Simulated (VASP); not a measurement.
# Sn (I4_1/amd) in VASP: a series of runs, part 2 of 3

VASP 6.6.1.

## 3. Single point, PBE (strain +0.000 along x and y, -0.050 along z)

Input file INCAR:

```
SYSTEM = Sn
PREC = Accurate
ENCUT = 520
EDIFF = 1E-6
ISMEAR = 0
SIGMA = 0.15
LREAL = .False.
LASPH = .True.
NELM = 80
ALGO = Fast
ISIF = 2
LWAVE = .False.
LCHARG = .True.
GGA = PE
LELF = .True.
LVHAR = .True.
NBANDS = 21
```

Input file KPOINTS:

```
regular mesh
0
Gamma
  22 22 22
  0 0 0
```

Input file POSCAR:

```
Sn
1.0
   -2.9643162537      2.9643162537      1.5355296170
    2.9643162537     -2.9643162537      1.5355296170
    2.9643162537      2.9643162537     -1.5355296170
Sn
2
Direct
    0.7500000000      0.2500000000      0.5000000000
    0.0000000000      0.0000000000      0.0000000000
```

Potentials or basis: VASP PAW PBE potentials, release 64 (Sn_d).

The run is started by

```
> cat potpaw_PBE.64/Sn_d/POTCAR > POTCAR
> mpirun -np 1 vasp_std > vasp.out
```

OUTCAR:

```text
SYSTEM = Sn
   PREC = Accurate
   ENCUT = 520
   EDIFF = 1E-6
   ISMEAR = 0
   LREAL = .False.
   LASPH = .True.
   NELM = 80
   ISIF = 2
   GGA = PE

 ion  position               nearest neighbor table
   1  0.750  0.250  0.500-   2 3.06   2 3.06   2 3.06   2 3.06   2 3.75   2 3.75   2 3.75   2 3.75

   2  0.000  0.000  0.000-   1 3.06   1 3.06   1 3.06   1 3.06   1 3.75   1 3.75   1 3.75   1 3.75

  LATTYP: Found a body centered tetragonal cell.
 ALAT       =     5.9286325074
 C/A-ratio  =     0.5180046546

  Lattice vectors:

 A1 = (  -2.9643162537,   2.9643162537,   1.5355296170)
 A2 = (   2.9643162537,  -2.9643162537,   1.5355296170)
 A3 = (   2.9643162537,   2.9643162537,  -1.5355296170)

Analysis of symmetry for initial positions (statically):
=====================================================================
 Subroutine PRICEL returns:
 Original cell was already a primitive cell.

 Routine SETGRP: Setting up the symmetry group for a
 body centered tetragonal supercell.

 Subroutine GETGRP returns: Found 16 space group operations
 (whereof  8 operations were pure point group operations)
 out of a pool of 16 trial point group operations.

The static configuration has the point symmetry D_2d.
 The point group associated with its full space group is D_4h.

Analysis of symmetry for dynamics (positions and initial velocities):
=====================================================================
 Subroutine PRICEL returns:
 Original cell was already a primitive cell.

 Routine SETGRP: Setting up the symmetry group for a
 body centered tetragonal supercell.

 Subroutine GETGRP returns: Found 16 space group operations
 (whereof  8 operations were pure point group operations)
 out of a pool of 16 trial point group operations.

The dynamic configuration has the point symmetry D_2d.
 The point group associated with its full space group is D_4h.

 Subroutine INISYM returns: Found 16 space group operations
 (whereof  8 operations are pure point group operations),
 and found     1 'primitive' translations

----------------------------------------------------------------------------------------

                                     Primitive cell

  volume of cell :      53.9718

  direct lattice vectors                    reciprocal lattice vectors
    -2.964316254  2.964316254  1.535529617     0.000000000  0.168672961  0.325620551
     2.964316254 -2.964316254  1.535529617     0.168672961  0.000000000  0.325620551
     2.964316254  2.964316254 -1.535529617     0.168672961  0.168672961  0.000000000

  length of vectors
     4.464548455  4.464548455  4.464548455     0.366714209  0.366714209  0.238539589

  position of ions in fractional coordinates (direct lattice)
     0.750000000  0.250000000  0.500000000
     0.000000000  0.000000000  0.000000000

  ion indices of the primitive-cell ions
   primitive index   ion index
                 1           1
                 2           2

----------------------------------------------------------------------------------------

 KPOINTS: regular mesh

Automatic generation of k-mesh.
 Grid dimensions read from file:
 generate k-points for:   22   22   22

 Generating k-lattice:

  Cartesian coordinates                     Fractional coordinates (reciprocal lattice)
     0.000000000  0.007666953  0.014800934     0.045454545  0.000000000  0.000000000
     0.007666953  0.000000000  0.014800934     0.000000000  0.045454545  0.000000000
     0.007666953  0.007666953  0.000000000     0.000000000  0.000000000  0.045454545

  Length of vectors
     0.016668828  0.016668828  0.010842709

  Shift w.r.t. Gamma in fractional coordinates (k-lattice)
     0.000000000  0.000000000  0.000000000

 Subroutine IBZKPT returns following result:
 ===========================================

 Found    834 irreducible k-points:

 Following reciprocal coordinates:
            Coordinates               Weight
  0.000000  0.000000  0.000000      1.000000
  0.045455 -0.000000  0.000000      8.000000
  0.090909 -0.000000  0.000000      8.000000
  0.136364  0.000000  0.000000      8.000000
  0.181818  0.000000  0.000000      8.000000
  0.227273  0.000000  0.000000      8.000000
[... 16 lines left out ...]
  0.500000  0.045455  0.000000     16.000000
 -0.454545  0.045455  0.000000     16.000000
 [... further k-points ...]
   k-points           NKPTS =    834   k-points in BZ     NKDIM =    834   number of bands    NBANDS=     21
   number of dos      NEDOS =    301   number of ions     NIONS =      2
   total plane-waves  NPLWV =  46656
   dimension x,y,z NGX =    36 NGY =   36 NGZ =   36
   dimension x,y,z NGXF=    72 NGYF=   72 NGZF=   72
   ions per type =               2
   NGX,Y,Z   is equivalent  to a cutoff of  13.41, 13.41, 13.41 a.u.
   NGXF,Y,Z  is equivalent  to a cutoff of  26.81, 26.81, 26.81 a.u.
 SYSTEM =  Sn
   PREC   = accura    normal or accurate (medium, high low for compatibility)
   ISTART =      0    job   : 0-new  1-cont  2-samecut
   ICHARG =      2    charge: 1-file 2-atom 10-const
   ISPIN  =      1    spin polarized calculation?
   LNONCOLLINEAR =      F non collinear calculations
   LSORBIT =      F    spin-orbit coupling
   LASPH  =      T    aspherical Exc in radial PAW
   ENCUT  =  520.0 eV  38.22 Ry    6.18 a.u.   8.30  8.30  8.30*2*pi/ulx,y,z
   NELM   =     80;   NELMIN=  2; NELMDL= -5     # of ELM steps
   EDIFF  = 0.1E-05   stopping-criterion for ELM
   LREAL  =      F    real-space projection
   EDIFFG = 0.1E-04   stopping-criterion for IOM
   NSW    =      0    number of steps for IOM
   IBRION =     -1    ionic relax: 0-MD 1-quasi-New 2-CG
   NFREE  =      0    steps in history (QN), initial steepest desc. (CG)
   ISIF   =      2    stress and relaxation
   ISYM   =      2    0-nonsym 1-usesym 2-fastsym
   POTIM  = 0.5000    time-step for ionic-motion
   TEBEG  =    0.0;   TEEND  =   0.0 temperature during run
   PSTRESS=    0.0 pullay stress
   NELECT =      28.0000    total number of electrons
   NUPDOWN=      -1.0000    fix difference up-down
   EMIN   =  10.00;   EMAX   =-10.00  energy-range for DOS
   EFERMI =   0.00;   METHOD = LEGACY
   ISMEAR =     0;   SIGMA  =   0.15  broadening in eV -4-tet -1-fermi 0-gaus
   EFERMI_NEDOS =   21; number of points for ismear=-14 and -15
   IALGO  =     68    algorithm
   IMIX   =      4    mixing-type and parameters
     AMIX     =   0.40;   BMIX     =  1.00
     AMIX_MAG =   1.60;   BMIX_MAG =  1.00
  volume/ion in A,a.u.               =      26.99       182.11
  Fermi-wavevector in a.u.,A,eV,Ry     =   1.315442  2.485825 23.543359  1.730388
  Thomas-Fermi vector in A             =   2.445624
   LORBIT       =      0    0 simple, 1 ext, 2 COOP (PROOUT), +10 PAW based schemes
   GGA     = PE    functional components
   LHFCALC =     F    Hartree Fock is set to
   AEXX    =    0.0000 exact exchange contribution
   IVDW    =     0    specifies the selected vdW correction
   LEPSILON=     F    determine dielectric tensor
   LRPA    =     F    only Hartree local field effects (RPA)
 non-spin polarized calculation
 RMM-DIIS sequential band-by-band and
 Gauss-broadening in eV      SIGMA  =   0.15
  energy-cutoff  :      520.00
  volume of cell :       53.97
 maximum number of plane-waves:      1483
 NGX is ok and might be reduce to    36

 number of electron      27.9999990 magnetization

 Free energy of the ion-electron system (eV)
  ---------------------------------------------------
  ext. energy  EPLUGINS =         0.00000000
  ---------------------------------------------------
  free energy    TOTEN  =        -7.57817846 eV

  energy without entropy =       -7.56781873  energy(sigma->0) =       -7.57299859

 E-fermi :   8.0287     XC(G=0): -10.3293

 val. band max:        8.0245297997   @ k =   0.1364   0.1364   0.0455
 cond. band min:       8.0316404216   @ k =  -0.2727   0.1364   0.0000
 fundamental gap:      0.0071106219
 Fermi energy:         8.0286836545

 k-point     1 :       0.0000    0.0000    0.0000
  band No.  band energies     occupation
      1     -13.6039      2.00000
      2     -13.5838      2.00000
      3     -13.5326      2.00000
      4     -13.4847      2.00000
      5     -13.3119      2.00000
      6     -13.3119      2.00000
[... 550 lines left out ...]
      5     -13.3870      2.00000
      6     -13.3860      2.00000
[... 13 lines left out ...]
     20      16.4622      0.00000
     21      18.0290      0.00000

 [... further k-points ...]

------------------------ aborting loop because EDIFF is reached ----------------------------------------

  FORCE on cell =-STRESS in cart. coord.  units (eV):
  Direction    XX          YY          ZZ          XY          YZ          ZX
  --------------------------------------------------------------------------------------
  -------------------------------------------------------------------------------------
  Total        0.5707707      0.5707707      1.7092584      0.0000000      0.0000000      0.0000000
  in kB       16.9435732     16.9435732     50.7400681      0.0000000      0.0000000      0.0000000
  external PRESSURE =      28.2090715 kB  Pullay stress =       0.0000000 kB

 VOLUME and BASIS-vectors are now :
 -----------------------------------------------------------------------------
  energy-cutoff  :      520.00
  volume of cell :       53.97
      direct lattice vectors                 reciprocal lattice vectors
    -2.964316254  2.964316254  1.535529617     0.000000000  0.168672961  0.325620551
     2.964316254 -2.964316254  1.535529617     0.168672961  0.000000000  0.325620551
     2.964316254  2.964316254 -1.535529617     0.168672961  0.168672961  0.000000000

 POSITION                                       TOTAL-FORCE (eV/Angst)
 -----------------------------------------------------------------------------------
      0.00000      2.96432      0.76776         0.000000     -0.000000     -0.000000
      0.00000      0.00000      0.00000        -0.000000      0.000000      0.000000
 -----------------------------------------------------------------------------------
    total drift:                               -0.000000      0.000000     -0.000000

  FREE ENERGIE OF THE ION-ELECTRON SYSTEM (eV)
  ---------------------------------------------------
  free  energy   TOTEN  =        -7.5781784604 eV

  energy  without entropy=       -7.5678187288  energy(sigma->0) =       -7.57299859
```

OSZICAR:

```text
N       E                     dE             d eps       ncg     rms          rms(c)
DAV:   1     0.222968267075E+03    0.22297E+03   -0.14372E+04 35659   0.209E+03
DAV:   2     0.155292281344E+02   -0.20744E+03   -0.20317E+03 35283   0.456E+02
DAV:   3    -0.686621855259E+01   -0.22395E+02   -0.22221E+02 40543   0.135E+02
DAV:   4    -0.756958196373E+01   -0.70336E+00   -0.70293E+00 39820   0.264E+01
DAV:   5    -0.759799678142E+01   -0.28415E-01   -0.28414E-01 49782   0.500E+00    0.239E+00
RMM:   6    -0.758188889224E+01    0.16108E-01   -0.27946E-02 42674   0.202E+00    0.139E+00
RMM:   7    -0.757806652335E+01    0.38224E-02   -0.21286E-02 42212   0.170E+00    0.151E-01
RMM:   8    -0.757805358184E+01    0.12942E-04   -0.30369E-03 46357   0.633E-01    0.567E-02
RMM:   9    -0.757816803299E+01   -0.11445E-03   -0.10335E-03 56328   0.255E-01    0.216E-02
RMM:  10    -0.757817559207E+01   -0.75591E-05   -0.80654E-05 50212   0.905E-02    0.782E-03
RMM:  11    -0.757817875534E+01   -0.31633E-05   -0.33117E-05 55023   0.472E-02    0.593E-03
RMM:  12    -0.757817846036E+01    0.29498E-06   -0.33797E-06 30626   0.189E-02
   1 F= -.75781785E+01 E0= -.75729986E+01  d E =-.103597E-01
```

It took 17 min on 1 thread of Intel Xeon Platinum 8559C (Emerald Rapids), shared host; peak memory 0.79 GiB.

Results:

- Free energy: -7.5782 eV
- Pressure: 2.8 GPa
- Band gap on the k mesh: zero (bands 14 and 15 overlap by 4.04 eV)

Caveat: the cell differs from its parent crystal (strain +0.000 along x and y, -0.050 along z); spin-orbit coupling is left out, which moves the levels of the heavy elements.

## 4. Single point, PBE (strain +0.050 along x and y, -0.050 along z)

Input file INCAR:

```
PREC = Accurate ; ENCUT = 520
EDIFF = 1E-7 ; ISMEAR = 0
SIGMA = 0.15 ; LREAL = False
LASPH = True ; NELM = 60
ALGO = Fast ; ISIF = 2
LWAVE = False ; LCHARG = True
GGA = PE ; LELF = True
LVHAR = True ; NBANDS = 21
```

Input file KPOINTS:

```
regular mesh
0
Gamma
  22 22 22
```

Input file POSCAR:

```
Sn
1.0
   -3.1125320664      3.1125320664      1.5355296170
    3.1125320664     -3.1125320664      1.5355296170
    3.1125320664      3.1125320664     -1.5355296170
Sn
2
Direct
    0.7500000000      0.2500000000      0.5000000000
    0.0000000000      0.0000000000      0.0000000000
```

The run is started by

```
> cat potpaw_PBE.64/Sn_d/POTCAR > POTCAR
> mpirun -np 1 vasp_std > vasp.out
```

It took 19 min on 1 thread of Intel Xeon Platinum 8559C (Emerald Rapids), shared host; peak memory 0.84 GiB.

It converged, with:

- Free energy: -7.5446 eV
- Pressure: -1.5 GPa
- Band gap on the k mesh: zero (bands 14 and 15 overlap by 3.26 eV)

Stress tensor (GPa, compression positive):
```
-3.29  0.00  0.00
 0.00 -3.29  0.00
 0.00  0.00  2.12
```

Levels at points of the mesh, in eV from the Fermi level:
| k point | band 10 | band 11 | band 12 | band 13 | band 14 | band 15 | band 16 | band 17 | band 18 | band 19 |
| --- | --- | --- | --- | --- | --- | --- | --- | --- | --- | --- |
| (0.00, 0.00, 0.00) | -21.19 | -10.50 | -4.80 | -2.05 | -2.05 | 2.84 | 4.95 | 4.95 | 7.67 | 7.92 |
| (0.50, 0.00, 0.00) | -21.17 | -6.09 | -4.78 | -2.46 | -1.82 | -0.50 | 2.53 | 2.62 | 4.11 | 6.58 |
| (0.50, 0.50, 0.00) | -21.26 | -8.63 | -8.63 | 0.16 | 0.16 | 0.72 | 0.72 | 7.25 | 7.25 | 9.37 |
| (0.50, 0.50, 0.50) | -21.28 | -7.73 | -7.73 | -4.35 | -4.35 | 6.56 | 6.56 | 7.29 | 7.29 | 11.60 |

Caveat: the cell differs from its parent crystal (strain +0.050 along x and y, -0.050 along z); the stress differs along the axes, from -3 to 2 GPa; spin-orbit coupling is left out, which moves the levels of the heavy elements.

(Continued in part 3 of 3.)
